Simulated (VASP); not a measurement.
# TiO2 in VASP: a series of runs

TiO2 is run at these levels: PBE, PBEsol; tasks: single point.

Everything below comes from runs of VASP 6.6.1. Logs are shortened: lines on timing, memory, paths and dates and some standing lists are left out, and cuts for length are marked.

**1. The cell of the first run**

The typed cell holds 3 atoms: a = 7.192 Å, b = 7.192 Å, c = 7.192 Å, α = 24.03°, β = 24.03°, γ = 24.03°.

**2. Single point, PBE (atoms moved at random)**

INCAR reads:

```
SYSTEM = TiO2
  ALGO = Normal
  EDIFF = 1E-6
  ENCUT = 800
  GGA = PE
  GGA_COMPAT = .False.
  ISIF = 2
  ISMEAR = -1
  KPAR = 8
  LASPH = .True.
  LCHARG = .False.
  LREAL = .False.
  LWAVE = .False.
  NBANDS = 19
  NELM = 120
  PREC = Accurate
  SIGMA = 0.05
```

KPOINTS reads:

```
k-points
0
Gamma
  10 10 10
  0 0 0
```

POSCAR reads:

```
TiO2
1.0
    1.4973312015      0.8644845722      6.9815443949
   -1.4973312015      0.8644845722      6.9815443949
    0.0000000000     -1.7289691445      6.9815443949
Ti O
1 2
Direct
   -0.0119690000     -0.0003860000      0.0150290000
    0.4087670000      0.3583310000      0.3668140000
    0.6200100000      0.6254830000      0.6112010000
```

Potentials or basis: VASP PAW PBE potentials, release 64 (Ti_sv, O).

Launch:

```
$ cat potpaw_PBE.64/Ti_sv/POTCAR potpaw_PBE.64/O/POTCAR > POTCAR
$ mpirun -np 8 vasp_std > vasp.out
```

OUTCAR:

```text
SYSTEM = TiO2
   EDIFF = 1E-6
   ENCUT = 800
   GGA = PE
   ISIF = 2
   ISMEAR = -1
   LASPH = .True.
   LREAL = .False.
   NELM = 120
   PREC = Accurate

 ion  position               nearest neighbor table
   1  0.988  1.000  0.015-   2 1.86   3 1.96   2 2.00   2 2.02   3 2.03   3 2.04
   2  0.409  0.358  0.367-   1 1.86   1 2.00   1 2.02
   3  0.620  0.625  0.611-   1 1.96   1 2.03   1 2.04

  LATTYP: Found a trigonal (rhomboedric) cell.
 ALAT       =     7.1924471802
 COS(alpha) =     0.9133213014

  Lattice vectors:

 A1 = (   1.4973312015,   0.8644845722,   6.9815443949)
 A2 = (  -1.4973312015,   0.8644845722,   6.9815443949)
 A3 = (   0.0000000000,  -1.7289691445,   6.9815443949)

Analysis of symmetry for initial positions (statically):
=====================================================================
 Subroutine PRICEL returns:
 Original cell was already a primitive cell.

 Routine SETGRP: Setting up the symmetry group for a
 trigonal (rhombohedral) supercell.

 Subroutine GETGRP returns: Found  1 space group operations
 (whereof  1 operations were pure point group operations)
 out of a pool of 12 trial point group operations.

The static configuration has the point symmetry C_1 .

Analysis of symmetry for dynamics (positions and initial velocities):
=====================================================================
 Subroutine PRICEL returns:
 Original cell was already a primitive cell.

 Routine SETGRP: Setting up the symmetry group for a
 trigonal (rhombohedral) supercell.

 Subroutine GETGRP returns: Found  1 space group operations
 (whereof  1 operations were pure point group operations)
 out of a pool of 12 trial point group operations.

The dynamic configuration has the point symmetry C_1 .

 Subroutine INISYM returns: Found  1 space group operations
 (whereof  1 operations are pure point group operations),
 and found     1 'primitive' translations

----------------------------------------------------------------------------------------

                                     Primitive cell

  volume of cell :      54.2223

  direct lattice vectors                    reciprocal lattice vectors
     1.497331201  0.864484572  6.981544395     0.333927457  0.192793107  0.047744928
    -1.497331201  0.864484572  6.981544395    -0.333927457  0.192793107  0.047744928
     0.000000000 -1.728969144  6.981544395     0.000000000 -0.385586214  0.047744928

  length of vectors
     7.192447180  7.192447180  7.192447180     0.388530960  0.388530960  0.388530960

  position of ions in fractional coordinates (direct lattice)
     0.988031000  0.999614000  0.015029000
     0.408767000  0.358331000  0.366814000
     0.620010000  0.625483000  0.611201000

  ion indices of the primitive-cell ions
   primitive index   ion index
                 1           1
                 2           2
                 3           3

----------------------------------------------------------------------------------------

 KPOINTS: k-points

Automatic generation of k-mesh.
 Grid dimensions read from file:
 generate k-points for:   10   10   10

 Generating k-lattice:

  Cartesian coordinates                     Fractional coordinates (reciprocal lattice)
     0.033392746  0.019279311  0.004774493     0.100000000  0.000000000  0.000000000
    -0.033392746  0.019279311  0.004774493     0.000000000  0.100000000  0.000000000
     0.000000000 -0.038558621  0.004774493     0.000000000  0.000000000  0.100000000

  Length of vectors
     0.038853096  0.038853096  0.038853096

  Shift w.r.t. Gamma in fractional coordinates (k-lattice)
     0.000000000  0.000000000  0.000000000

 Subroutine IBZKPT returns following result:
 ===========================================

 Found    504 irreducible k-points:

 Following reciprocal coordinates:
            Coordinates               Weight
  0.000000  0.000000  0.000000      1.000000
  0.100000 -0.000000 -0.000000      2.000000
 -0.000000  0.100000 -0.000000      2.000000
 -0.000000 -0.000000  0.100000      2.000000
  0.200000 -0.000000 -0.000000      2.000000
 -0.000000  0.200000 -0.000000      2.000000
[... 16 lines left out ...]
 -0.100000 -0.200000  0.000000      2.000000
  0.100000 -0.000000  0.200000      2.000000
 [... further k-points ...]
   k-points           NKPTS =    504   k-points in BZ     NKDIM =    504   number of bands    NBANDS=     19
   number of dos      NEDOS =    301   number of ions     NIONS =      3
   total plane-waves  NPLWV = 343000
   dimension x,y,z NGX =    70 NGY =   70 NGZ =   70
   dimension x,y,z NGXF=   140 NGYF=  140 NGZF=  140
   ions per type =               1   2
   NGX,Y,Z   is equivalent  to a cutoff of  16.18, 16.18, 16.18 a.u.
   NGXF,Y,Z  is equivalent  to a cutoff of  32.36, 32.36, 32.36 a.u.
 SYSTEM =  TiO2
   PREC   = accura    normal or accurate (medium, high low for compatibility)
   ISTART =      0    job   : 0-new  1-cont  2-samecut
   ICHARG =      2    charge: 1-file 2-atom 10-const
   ISPIN  =      1    spin polarized calculation?
   LNONCOLLINEAR =      F non collinear calculations
   LSORBIT =      F    spin-orbit coupling
   LASPH  =      T    aspherical Exc in radial PAW
   ENCUT  =  800.0 eV  58.80 Ry    7.67 a.u.  16.59 16.59 16.59*2*pi/ulx,y,z
   NELM   =    120;   NELMIN=  2; NELMDL= -5     # of ELM steps
   EDIFF  = 0.1E-05   stopping-criterion for ELM
   LREAL  =      F    real-space projection
   EDIFFG = 0.1E-04   stopping-criterion for IOM
   NSW    =      0    number of steps for IOM
   IBRION =     -1    ionic relax: 0-MD 1-quasi-New 2-CG
   NFREE  =      0    steps in history (QN), initial steepest desc. (CG)
   ISIF   =      2    stress and relaxation
   ISYM   =      2    0-nonsym 1-usesym 2-fastsym
   POTIM  = 0.5000    time-step for ionic-motion
   TEBEG  =    0.0;   TEEND  =   0.0 temperature during run
   PSTRESS=    0.0 pullay stress
   NELECT =      24.0000    total number of electrons
   NUPDOWN=      -1.0000    fix difference up-down
   EMIN   =  10.00;   EMAX   =-10.00  energy-range for DOS
   EFERMI =   0.00;   METHOD = LEGACY
   ISMEAR =    -1;   SIGMA  =   0.05  broadening in eV -4-tet -1-fermi 0-gaus
   EFERMI_NEDOS =   21; number of points for ismear=-14 and -15
   IALGO  =     38    algorithm
   IMIX   =      4    mixing-type and parameters
     AMIX     =   0.40;   BMIX     =  1.00
     AMIX_MAG =   1.60;   BMIX_MAG =  1.00
  volume/ion in A,a.u.               =      18.07       121.97
  Fermi-wavevector in a.u.,A,eV,Ry     =   1.247630  2.357680 21.178579  1.556582
  Thomas-Fermi vector in A             =   2.381754
   LORBIT       =      0    0 simple, 1 ext, 2 COOP (PROOUT), +10 PAW based schemes
   GGA     = PE    functional components
   LHFCALC =     F    Hartree Fock is set to
   AEXX    =    0.0000 exact exchange contribution
   IVDW    =     0    specifies the selected vdW correction
   LEPSILON=     F    determine dielectric tensor
   LRPA    =     F    only Hartree local field effects (RPA)
 non-spin polarized calculation
  energy-cutoff  :      800.00
  volume of cell :       54.22
 maximum number of plane-waves:      2808
 NGX is ok and might be reduce to    70

 number of electron      24.0000001 magnetization

 Free energy of the ion-electron system (eV)
  ---------------------------------------------------
  ext. energy  EPLUGINS =         0.00000000
  ---------------------------------------------------
  free energy    TOTEN  =       -26.43667072 eV

  energy without entropy =      -26.43667072  energy(sigma->0) =      -26.43667072

 E-fermi :   0.2387     XC(G=0):  -7.6868

 val. band max:       -1.0874413136   @ k =   0.1000  -0.1000   0.2000
 cond. band min:       1.5939823129   @ k =   0.5000   0.5000   0.5000
 fundamental gap:      2.6814236265
 Fermi energy:         0.2386581537

 k-point     1 :       0.0000    0.0000    0.0000
  band No.  band energies     occupation
      1     -57.4537      2.00000
      2     -33.7203      2.00000
      3     -33.4522      2.00000
      4     -33.4408      2.00000
      5     -18.5422      2.00000
      6     -16.7185      2.00000
[... 11 lines left out ...]
     18       6.0231      0.00000
     19       9.2071      0.00000

 k-point     2 :       0.1000   -0.0000   -0.0000
  band No.  band energies     occupation
      1     -57.4470      2.00000
      2     -33.7085      2.00000
      3     -33.5098      2.00000
      4     -33.4523      2.00000
      5     -18.4138      2.00000
      6     -16.7829      2.00000
[... 11 lines left out ...]
     18       6.2020      0.00000
     19       9.5706      0.00000

 k-point     3 :      -0.0000    0.1000   -0.0000
  band No.  band energies     occupation
      1     -57.4472      2.00000
      2     -33.7094      2.00000
      3     -33.5032      2.00000
      4     -33.4552      2.00000
      5     -18.4253      2.00000
      6     -16.7713      2.00000
[... 11 lines left out ...]
     18       6.1772      0.00000
     19       9.5298      0.00000

 k-point     4 :      -0.0000   -0.0000    0.1000
  band No.  band energies     occupation
      1     -57.4472      2.00000
      2     -33.7090      2.00000
      3     -33.4980      2.00000
      4     -33.4614      2.00000
      5     -18.4215      2.00000
      6     -16.7763      2.00000
[... 407 lines left out ...]
     18       6.8258      0.00000
     19       9.8365      0.00000

 k-point    23 :      -0.1000   -0.2000    0.0000
  band No.  band energies     occupation
      1     -57.4355      2.00000
      2     -33.6899      2.00000
      3     -33.5888      2.00000
      4     -33.4851      2.00000
      5     -18.2190      2.00000
      6     -16.8605      2.00000
[... 11 lines left out ...]
     18       6.7569      0.00000
     19       9.8613      0.00000

 k-point    24 :       0.1000   -0.0000    0.2000
  band No.  band energies     occupation
      1     -57.4355      2.00000
      2     -33.6899      2.00000
      3     -33.5888      2.00000
      4     -33.4851      2.00000
      5     -18.2190      2.00000
      6     -16.8604      2.00000
[... 11 lines left out ...]
     18       6.7432      0.00000
     19       9.8839      0.00000

 [... further k-points ...]

------------------------ aborting loop because EDIFF is reached ----------------------------------------

  FORCE on cell =-STRESS in cart. coord.  units (eV):
  Direction    XX          YY          ZZ          XY          YZ          ZX
  --------------------------------------------------------------------------------------
  -------------------------------------------------------------------------------------
  Total        0.5067109      0.0787869      0.0398805      0.3459732     -0.2997498     -1.3400667
  in kB       14.9724516      2.3280206      1.1784006     10.2229256     -8.8571020    -39.5967116
  external PRESSURE =       6.1596243 kB  Pullay stress =       0.0000000 kB

 VOLUME and BASIS-vectors are now :
 -----------------------------------------------------------------------------
  energy-cutoff  :      800.00
  volume of cell :       54.22
      direct lattice vectors                 reciprocal lattice vectors
     1.497331201  0.864484572  6.981544395     0.333927457  0.192793107  0.047744928
    -1.497331201  0.864484572  6.981544395    -0.333927457  0.192793107  0.047744928
     0.000000000 -1.728969144  6.981544395     0.000000000 -0.385586214  0.047744928

 POSITION                                       TOTAL-FORCE (eV/Angst)
 -----------------------------------------------------------------------------------
     -0.01734      1.69230     13.98176         0.328952      0.178087     -1.403020
      0.07552      0.02893      7.91646        -0.865600     -0.248698      0.783074
     -0.00819      0.01996     12.96259         0.536648      0.070611      0.619946
 -----------------------------------------------------------------------------------
    total drift:                                0.000074      0.000080      0.000711

  FREE ENERGIE OF THE ION-ELECTRON SYSTEM (eV)
  ---------------------------------------------------
  free  energy   TOTEN  =       -26.4366707203 eV

  energy  without entropy=      -26.4366707203  energy(sigma->0) =      -26.43667072
```

Wall time 21 min (8 MPI ranks of Intel Xeon Platinum 8259CL at 2.50GHz (Skylake/Cascade Lake), shared host); peak memory 1.4 GiB.

What came out:

```
Free energy            : -26.4367 eV
Pressure               : 0.6 GPa
Largest force          : 1.452 eV/Å
Band gap on the k mesh : 2.68 eV (least direct gap 2.86 eV)
```

Forces in eV/Å, atoms in the order of the input:
```
Ti   0.329  0.178 -1.403
O   -0.866 -0.249  0.783
O    0.537  0.071  0.620
```

Stress tensor (GPa, compression positive):
```
 1.50  1.02 -3.96
 1.02  0.23 -0.89
-3.96 -0.89  0.12
```

Caveat: the cell differs from its parent crystal (atoms moved at random); forces of over 1 eV/Å act on the atoms, so gaps and moduli don't describe the material at rest. A k mesh can miss the band edges.

**3. Single point, PBEsol**

INCAR reads:

```
SYSTEM = TiO2
PREC = Accurate
ENCUT = 1340
EDIFF = 1E-6
ISMEAR = -1
SIGMA = 0.05
LREAL = .FALSE.
LASPH = .TRUE.
NELM = 120
ALGO = Normal
ISIF = 2
LWAVE = .FALSE.
LCHARG = .FALSE.
GGA = PS
NBANDS = 19
GGA_COMPAT = .FALSE.
```

KPOINTS reads:

```
Automatic mesh
0
G
  7 7 7
  0 0 0
```

POSCAR reads:

```
TiO2
1.0
    1.4973312015      0.8644845722      6.9815443949
   -1.4973312015      0.8644845722      6.9815443949
    0.0000000000     -1.7289691445      6.9815443949
Ti O
1 2
Direct
    0.0000000000      0.0000000000      0.0000000000
    0.3795330000      0.3795330000      0.3795330000
    0.6204670000      0.6204670000      0.6204670000
```

Potentials or basis: VASP PAW PBE potentials, release 64 (Ti_sv, O_h).

Launch:

```
$ cat potpaw_PBE.64/Ti_sv/POTCAR potpaw_PBE.64/O_h/POTCAR > POTCAR
$ mpirun -np 1 vasp_std > vasp.out
```

OUTCAR:

```text
SYSTEM = TiO2
   PREC = Accurate
   ENCUT = 1340
   EDIFF = 1E-6
   ISMEAR = -1
   LREAL = .FALSE.
   LASPH = .TRUE.
   NELM = 120
   ISIF = 2
   GGA = PS

 ion  position               nearest neighbor table
   1  0.000  0.000  0.000-   3 1.98   2 1.98   3 1.98   3 1.98   2 1.98   2 1.98
   2  0.380  0.380  0.380-   1 1.98   1 1.98   1 1.98
   3  0.620  0.620  0.620-   1 1.98   1 1.98   1 1.98

  LATTYP: Found a trigonal (rhomboedric) cell.
 ALAT       =     7.1924471802
 COS(alpha) =     0.9133213014

  Lattice vectors:

[... 718 lines left out ...]

  FORCE on cell =-STRESS in cart. coord.  units (eV):
  Direction    XX          YY          ZZ          XY          YZ          ZX
  --------------------------------------------------------------------------------------
  -------------------------------------------------------------------------------------
  Total       -1.6463000     -1.6463000     -0.8043171      0.0000000      0.0000000      0.0000000
  in kB      -48.6453887    -48.6453887    -23.7662130      0.0000000      0.0000000      0.0000000
  external PRESSURE =     -40.3523301 kB  Pullay stress =       0.0000000 kB

 VOLUME and BASIS-vectors are now :
 -----------------------------------------------------------------------------
  energy-cutoff  :     1340.00
  volume of cell :       54.22
      direct lattice vectors                 reciprocal lattice vectors
     1.497331201  0.864484572  6.981544395     0.333927457  0.192793107  0.047744928
    -1.497331201  0.864484572  6.981544395    -0.333927457  0.192793107  0.047744928
     0.000000000 -1.728969144  6.981544395     0.000000000 -0.385586214  0.047744928

 POSITION                                       TOTAL-FORCE (eV/Angst)
 -----------------------------------------------------------------------------------
      0.00000      0.00000      0.00000         0.000000     -0.000000      0.000000
      0.00000     -0.00000      7.94918         0.000000      0.000000     -0.382710
      0.00000     -0.00000     12.99545         0.000000     -0.000000      0.382710
 -----------------------------------------------------------------------------------
    total drift:                                0.000000      0.000000      0.000000

  FREE ENERGIE OF THE ION-ELECTRON SYSTEM (eV)
  ---------------------------------------------------
  free  energy   TOTEN  =       -27.6602266229 eV

  energy  without entropy=      -27.6602266229  energy(sigma->0) =      -27.66022662
```

OSZICAR:

```text
N       E                     dE             d eps       ncg     rms          rms(c)
DAV:   1     0.392523722725E+03    0.39252E+03   -0.20747E+04  1672   0.262E+03
DAV:   2     0.440196943503E+02   -0.34850E+03   -0.33184E+03  1870   0.531E+02
DAV:   3    -0.313693725189E+02   -0.75389E+02   -0.71601E+02  2354   0.191E+02
DAV:   4    -0.354910022861E+02   -0.41216E+01   -0.41120E+01  2297   0.468E+01
DAV:   5    -0.355866884477E+02   -0.95686E-01   -0.95633E-01  2288   0.719E+00    0.219E+01
DAV:   6    -0.284393281073E+02    0.71474E+01   -0.39831E+01  2211   0.748E+01    0.980E+00
DAV:   7    -0.278578669365E+02    0.58146E+00   -0.10847E+01  2112   0.292E+01    0.695E+00
DAV:   8    -0.276634072081E+02    0.19446E+00   -0.14487E+00  1792   0.139E+01    0.176E+00
DAV:   9    -0.276875228036E+02   -0.24116E-01   -0.15420E-01  2360   0.334E+00    0.163E+00
DAV:  10    -0.276616683033E+02    0.25855E-01   -0.97199E-02  1832   0.356E+00    0.621E-01
DAV:  11    -0.276597358249E+02    0.19325E-02   -0.87112E-03  1806   0.987E-01    0.108E-01
DAV:  12    -0.276602874022E+02   -0.55158E-03   -0.14701E-03  1686   0.454E-01    0.884E-02
DAV:  13    -0.276602366083E+02    0.50794E-04   -0.57466E-04  1777   0.264E-01    0.363E-02
DAV:  14    -0.276602294351E+02    0.71732E-05   -0.86093E-05  1995   0.946E-02    0.164E-02
DAV:  15    -0.276602267406E+02    0.26945E-05   -0.97873E-06  2087   0.267E-02    0.370E-03
DAV:  16    -0.276602266229E+02    0.11767E-06   -0.59177E-07  1118   0.896E-03
   1 F= -.27660227E+02 E0= -.27660227E+02  d E =-.529111E-11
```

Run time: 24 min. Hardware: 1 thread of Intel Xeon Platinum 8259CL at 2.50GHz (Skylake/Cascade Lake), shared host; peak memory 1.4 GiB.

Results:

```yaml
Free_energy: -27.6602 eV
Pressure: -4.0 GPa
Largest_force: 0.383 eV/Å
Band_gap_on_the_k_mesh: 2.63 eV (least direct gap 2.83 eV)
```

Forces in eV/Å, atoms in the order of the input:
```
Ti   0.000  0.000  0.000
O    0.000  0.000 -0.383
O    0.000  0.000  0.383
```

Caveat: the cell stands under tension; the PAW data sets were made with another functional, which shifts forces and pressure a little. A k mesh can miss the band edges.
